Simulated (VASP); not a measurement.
# Ti (Fmmm) in VASP: single point with r2SCAN

Aim: the single point of Ti with r2SCAN.

Everything below comes from runs of VASP 6.6.1. Logs are shortened: lines on timing, memory, paths and dates and some standing lists are left out, and cuts for length are marked.

## Step 1: The cell of the first run

It takes space group Fmmm (No. 69, orthorhombic). Conventional cell: a = 3.999 Å, b = 4.060 Å, c = 4.121 Å, α = 90.00°, β = 90.00°, γ = 90.00°. Ti (site symmetry mmm) has 12 Ti at 2.85 to 2.89 Å within 3.8 Å.

## Step 2: Single point, r2SCAN (strain +0.0150 x Voigt [1, -1, 0, 0, 0, 0])

The input, POSCAR:

```
Ti
1.0
    0.0000000000      1.9995500000      2.0300000000
    2.0604500000      0.0000000000      2.0300000000
    2.0604500000      1.9995500000      0.0000000000
Ti
1
Direct
    0.0000000000      0.0000000000      0.0000000000
```

The input, INCAR.step1:

```
SYSTEM = Ti
PREC = Accurate ; ENCUT = 520
ISMEAR = 0 ; SIGMA = 0.15
LREAL = .False. ; LASPH = .True.
NELM = 80 ; NBANDS = 12
GGA = PE ; ALGO = Normal
EDIFF = 1E-4 ; LWAVE = .True.
LCHARG = .False.
```

The input, INCAR.step2:

```
SYSTEM = Ti
PREC = Accurate ; ENCUT = 520
EDIFF = 1E-6 ; ISMEAR = 0
SIGMA = 0.15 ; LREAL = .False.
LASPH = .True. ; NELM = 80
ALGO = Normal ; ISIF = 2
LWAVE = .False. ; LCHARG = .False.
METAGGA = R2SCAN ; LMIXTAU = .True.
NBANDS = 12 ; ISTART = 1
```

The input, KPOINTS:

```
Automatic mesh
0
Gamma
  20 20 20
  0 0 0
```

Potentials or basis: VASP PAW PBE potentials, release 64 (Ti_sv).

On the command line:

```sh
$ cat potpaw_PBE.64/Ti_sv/POTCAR > POTCAR
$ cp INCAR.step1 INCAR
$ mpirun -np 1 vasp_std > vasp.out
$ cp INCAR.step2 INCAR
$ mpirun -np 1 vasp_std > vasp.out
```

OUTCAR:

```text
SYSTEM = Ti
   PREC = Accurate
   ENCUT = 520
   EDIFF = 1E-6
   ISMEAR = 0
   LREAL = .False.
   LASPH = .True.
   NELM = 80
   ISIF = 2
   METAGGA = R2SCAN
   ISTART = 1

 ion  position               nearest neighbor table
   1  0.000  0.000  0.000-

  LATTYP: Found a face centered orthorhombic cell.
 ALAT       =     3.9991000000
 B/A-ratio  =     1.0152284264
 C/A-ratio  =     1.0304568528

  Lattice vectors:

 A1 = (  -2.0604500000,   0.0000000000,  -2.0300000000)
 A2 = (  -2.0604500000,   1.9995500000,   0.0000000000)
 A3 = (   0.0000000000,   1.9995500000,  -2.0300000000)

Analysis of symmetry for initial positions (statically):
=====================================================================
 Subroutine PRICEL returns:
 Original cell was already a primitive cell.

 Routine SETGRP: Setting up the symmetry group for a
 face centered orthorhombic supercell.

 Subroutine GETGRP returns: Found  8 space group operations
 (whereof  8 operations were pure point group operations)
 out of a pool of  8 trial point group operations.

The static configuration has the point symmetry D_2h.

Analysis of symmetry for dynamics (positions and initial velocities):
=====================================================================
 Subroutine PRICEL returns:
 Original cell was already a primitive cell.

 Routine SETGRP: Setting up the symmetry group for a
 face centered orthorhombic supercell.

 Subroutine GETGRP returns: Found  8 space group operations
 (whereof  8 operations were pure point group operations)
 out of a pool of  8 trial point group operations.

The dynamic configuration has the point symmetry D_2h.

 Subroutine INISYM returns: Found  8 space group operations
 (whereof  8 operations are pure point group operations),
 and found     1 'primitive' translations

----------------------------------------------------------------------------------------

                                     Primitive cell

  volume of cell :      16.7271

  direct lattice vectors                    reciprocal lattice vectors
     0.000000000  1.999550000  2.030000000    -0.242665437  0.250056263  0.246305419
     2.060450000  0.000000000  2.030000000     0.242665437 -0.250056263  0.246305419
     2.060450000  1.999550000  0.000000000     0.242665437  0.250056263 -0.246305419

  length of vectors
     2.849403482  2.892465074  2.871176484     0.426709513  0.426709513  0.426709513

  position of ions in fractional coordinates (direct lattice)
     0.000000000  0.000000000  0.000000000

  ion indices of the primitive-cell ions
   primitive index   ion index
                 1           1

----------------------------------------------------------------------------------------

 KPOINTS: Automatic mesh

Automatic generation of k-mesh.
 Grid dimensions read from file:
 generate k-points for:   20   20   20

 Generating k-lattice:

  Cartesian coordinates                     Fractional coordinates (reciprocal lattice)
    -0.012133272  0.012502813  0.012315271     0.050000000  0.000000000  0.000000000
     0.012133272 -0.012502813  0.012315271     0.000000000  0.050000000  0.000000000
     0.012133272  0.012502813 -0.012315271    -0.000000000 -0.000000000  0.050000000

  Length of vectors
     0.021335476  0.021335476  0.021335476

  Shift w.r.t. Gamma in fractional coordinates (k-lattice)
     0.000000000  0.000000000  0.000000000

 Subroutine IBZKPT returns following result:
 ===========================================

 Found   1166 irreducible k-points:

 Following reciprocal coordinates:
            Coordinates               Weight
  0.000000  0.000000  0.000000      1.000000
  0.050000  0.000000  0.000000      8.000000
  0.100000 -0.000000 -0.000000      8.000000
  0.150000 -0.000000 -0.000000      8.000000
  0.200000 -0.000000 -0.000000      8.000000
  0.250000  0.000000 -0.000000      8.000000
[... 16 lines left out ...]
 -0.400000  0.050000  0.000000      8.000000
 -0.350000  0.050000  0.000000      8.000000
 [... further k-points ...]
   k-points           NKPTS =   1166   k-points in BZ     NKDIM =   1166   number of bands    NBANDS=     12
   number of dos      NEDOS =    301   number of ions     NIONS =      1
   total plane-waves  NPLWV =  13824
   dimension x,y,z NGX =    24 NGY =   24 NGZ =   24
   dimension x,y,z NGXF=    48 NGYF=   48 NGZF=   48
   ions per type =               1
   NGX,Y,Z   is equivalent  to a cutoff of  14.00, 13.79, 13.90 a.u.
   NGXF,Y,Z  is equivalent  to a cutoff of  28.01, 27.59, 27.79 a.u.
 SYSTEM =  Ti
   PREC   = accura    normal or accurate (medium, high low for compatibility)
   ISTART =      1    job   : 0-new  1-cont  2-samecut
   ICHARG =      0    charge: 1-file 2-atom 10-const
   ISPIN  =      1    spin polarized calculation?
   LNONCOLLINEAR =      F non collinear calculations
   LSORBIT =      F    spin-orbit coupling
   LASPH  =      T    aspherical Exc in radial PAW
   ENCUT  =  520.0 eV  38.22 Ry    6.18 a.u.   5.30  5.38  5.34*2*pi/ulx,y,z
   NELM   =     80;   NELMIN=  2; NELMDL=  0     # of ELM steps
   EDIFF  = 0.1E-05   stopping-criterion for ELM
   LREAL  =      F    real-space projection
   EDIFFG = 0.1E-04   stopping-criterion for IOM
   NSW    =      0    number of steps for IOM
   IBRION =     -1    ionic relax: 0-MD 1-quasi-New 2-CG
   NFREE  =      0    steps in history (QN), initial steepest desc. (CG)
   ISIF   =      2    stress and relaxation
   ISYM   =      2    0-nonsym 1-usesym 2-fastsym
   POTIM  = 0.5000    time-step for ionic-motion
   TEBEG  =    0.0;   TEEND  =   0.0 temperature during run
   PSTRESS=    0.0 pullay stress
   NELECT =      12.0000    total number of electrons
   NUPDOWN=      -1.0000    fix difference up-down
   EMIN   =  10.00;   EMAX   =-10.00  energy-range for DOS
   EFERMI =   0.00;   METHOD = LEGACY
   ISMEAR =     0;   SIGMA  =   0.15  broadening in eV -4-tet -1-fermi 0-gaus
   EFERMI_NEDOS =   21; number of points for ismear=-14 and -15
   IALGO  =     38    algorithm
   IMIX   =      4    mixing-type and parameters
     AMIX     =   0.40;   BMIX     =  1.00
     AMIX_MAG =   1.60;   BMIX_MAG =  1.00
  volume/ion in A,a.u.               =      16.73       112.88
  Fermi-wavevector in a.u.,A,eV,Ry     =   1.465531  2.769453 29.222351  2.147782
  Thomas-Fermi vector in A             =   2.581377
   LORBIT       =      0    0 simple, 1 ext, 2 COOP (PROOUT), +10 PAW based schemes
   METAGGA = R2SCAN    functional components
   LHFCALC =     F    Hartree Fock is set to
   AEXX    =    0.0000 exact exchange contribution
   IVDW    =     0    specifies the selected vdW correction
   LEPSILON=     F    determine dielectric tensor
   LRPA    =     F    only Hartree local field effects (RPA)
 non-spin polarized calculation
 Gauss-broadening in eV      SIGMA  =   0.15
  energy-cutoff  :      520.00
  volume of cell :       16.73
 maximum number of plane-waves:       467
 NGX is ok and might be reduce to    24

 number of electron      12.0000003 magnetization

 Free energy of the ion-electron system (eV)
  ---------------------------------------------------
  ext. energy  EPLUGINS =         0.00000000
  ---------------------------------------------------
  free energy    TOTEN  =       -12.87693122 eV

  energy without entropy =      -12.85969618  energy(sigma->0) =      -12.86831370

 E-fermi :   8.6426     XC(G=0): -12.6056

 val. band max:        8.6424386576   @ k =  -0.1500   0.1000   0.1000
 cond. band min:       8.6447509090   @ k =  -0.3000   0.2500   0.3500
 fundamental gap:      0.0023122514
 Fermi energy:         8.6425561674

 k-point     1 :       0.0000    0.0000    0.0000
  band No.  band energies     occupation
      1     -50.3307      2.00000
      2     -25.0893      2.00000
      3     -25.0883      2.00000
      4     -25.0875      2.00000
      5       2.0898      2.00000
      6       9.5514      0.00000
      7       9.6764      0.00000
      8       9.7940      0.00000
      9      11.4351      0.00000
     10      11.6802      0.00000
     11      24.6395      0.00000
     12      29.3092      0.00000

 k-point     2 :       0.0500    0.0000    0.0000
  band No.  band energies     occupation
      1     -50.3271      2.00000
      2     -25.1084      2.00000
      3     -25.0917      2.00000
      4     -25.0900      2.00000
      5       2.1771      2.00000
      6       9.5445      0.00000
      7       9.6796      0.00000
      8       9.8032      0.00000
      9      11.4154      0.00000
     10      11.6554      0.00000
     11      24.7195      0.00000
     12      28.8655      0.00000

 k-point     3 :       0.1000   -0.0000   -0.0000
  band No.  band energies     occupation
      1     -50.3166      2.00000
      2     -25.1665      2.00000
      3     -25.0998      2.00000
      4     -25.0961      2.00000
      5       2.4343      2.00000
      6       9.4312      0.00000
      7       9.7329      0.00000
      8       9.8731      0.00000
      9      11.3698      0.00000
     10      11.5927      0.00000
     11      24.8958      0.00000
     12      27.5252      0.00000
[... 286 lines left out ...]
 k-point    23 :      -0.4000    0.0500    0.0000
  band No.  band energies     occupation
      1     -50.1892      2.00000
      2     -25.8203      2.00000
      3     -25.2053      2.00000
      4     -25.1726      2.00000
      5       5.7422      2.00000
      6       8.8186      0.09688
      7       9.5264      0.00000
      8       9.7834      0.00000
      9      12.3446      0.00000
     10      12.6993      0.00000
     11      18.4122      0.00000
     12      24.1596      0.00000

 k-point    24 :      -0.3500    0.0500    0.0000
  band No.  band energies     occupation
      1     -50.2040      2.00000
      2     -25.7464      2.00000
      3     -25.1963      2.00000
      4     -25.1619      2.00000
      5       5.4180      2.00000
      6       8.6209      1.16164
      7       9.6071      0.00000
      8       9.8738      0.00000
      9      12.0536      0.00000
     10      12.4766      0.00000
     11      19.4458      0.00000
     12      24.4952      0.00000

 [... further k-points ...]

------------------------ aborting loop because EDIFF is reached ----------------------------------------

  FORCE on cell =-STRESS in cart. coord.  units (eV):
  Direction    XX          YY          ZZ          XY          YZ          ZX
  --------------------------------------------------------------------------------------
  -------------------------------------------------------------------------------------
  Total        0.4554644      0.5605256      0.5057599      0.0000000      0.0000000      0.0000000
  in kB       43.6259279     53.6890402     48.4434006      0.0000000      0.0000000      0.0000000
  external PRESSURE =      48.5861229 kB  Pullay stress =       0.0000000 kB

 VOLUME and BASIS-vectors are now :
 -----------------------------------------------------------------------------
  energy-cutoff  :      520.00
  volume of cell :       16.73
      direct lattice vectors                 reciprocal lattice vectors
     0.000000000  1.999550000  2.030000000    -0.242665437  0.250056263  0.246305419
     2.060450000  0.000000000  2.030000000     0.242665437 -0.250056263  0.246305419
     2.060450000  1.999550000  0.000000000     0.242665437  0.250056263 -0.246305419

 POSITION                                       TOTAL-FORCE (eV/Angst)
 -----------------------------------------------------------------------------------
      0.00000      0.00000      0.00000         0.000000      0.000000      0.000000
 -----------------------------------------------------------------------------------
    total drift:                               -0.000000      0.000000      0.000000

  FREE ENERGIE OF THE ION-ELECTRON SYSTEM (eV)
  ---------------------------------------------------
  free  energy   TOTEN  =       -12.8769312227 eV

  energy  without entropy=      -12.8596961821  energy(sigma->0) =      -12.86831370
```

Wall time 9.9 min (1 thread of AMD EPYC 9R45 (Zen 5), shared host); peak memory 0.3 GiB.

Results:

- Free energy: -12.8769 eV
- Pressure: 4.9 GPa
- Band gap on the k mesh: zero (bands 6 and 7 overlap by 1.47 eV)

Caveat: the cell differs from its parent crystal (strain +0.0150 x Voigt [1, -1, 0, 0, 0, 0]); the cell stands under pressure; the PAW data sets were made with another functional, which shifts forces and pressure a little.
